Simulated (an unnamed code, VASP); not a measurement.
**Zr3GeMo in VASP and in the unnamed code**

```
Zr Ge Mo
1.0
     5.71972    0.00000    0.00000
    -2.85986    4.95342    0.00000
     0.00000    0.00000    4.88437
Zr Ge Mo
3 1 1
Direct
  0.50000 0.00000 0.50000
  0.00000 0.50000 0.50000
  0.50000 0.50000 0.50000
  0.00000 0.00000 0.00000
  0.00000 0.00000 0.50000
```

Alike in both runs: functional PBE; k mesh 6 × 6 × 4; occupations gaussian, width 0.1 eV; no spin polarisation.

The unnamed code relaxed the structure, and its values are those at the end. VASP's run is a single point on that final structure, the one shown.

|  | VASP | unnamed code |
| --- | --- | --- |
| version | VASP 6.6.1 | unnamed code |
| potentials or method | VASP PAW PBE potentials, release 64 (Zr_sv, Ge_d, Mo_sv) | scalar-relativistic, plane waves, PAW |
| plane-wave cutoff (eV) | 620 | 420 |
| valence electrons in the cell | 64 | 64 |

|  | VASP | unnamed code | unnamed code less VASP |
| --- | --- | --- | --- |
| gap on the k mesh at the Fermi level (eV) | none | none | - |
| pressure (GPa) | 0.1 | 0.0 | -0.08 |

A gap of «none» marks a metal or a gap that the smearing closes. The functional is the same, so the differences come from potentials, cutoffs and numerics.

Time and hardware:

|  | VASP | unnamed code |
| --- | --- | --- |
| wall time | not given | 138 s |
| run on | 4 cores (one MPI rank each) | 1 thread |
| processor | AMD EPYC 9R45 (Zen 5) | Intel Xeon at 2.5 GHz (Skylake/Cascade Lake) |
| launch command | `mpirun -np 4 vasp_std > vasp.out` | `dft run input.yaml --threads 1 --pin off --max-ram 2560MiB --backend cpu --events-out ev --progress --plain --runs-dir out` |

Each run was timed once on a shared host, so it is rough. The unnamed code's time covers its whole relaxation, of 12 steps. The unnamed code was a development build. These times show the scale of the cost.
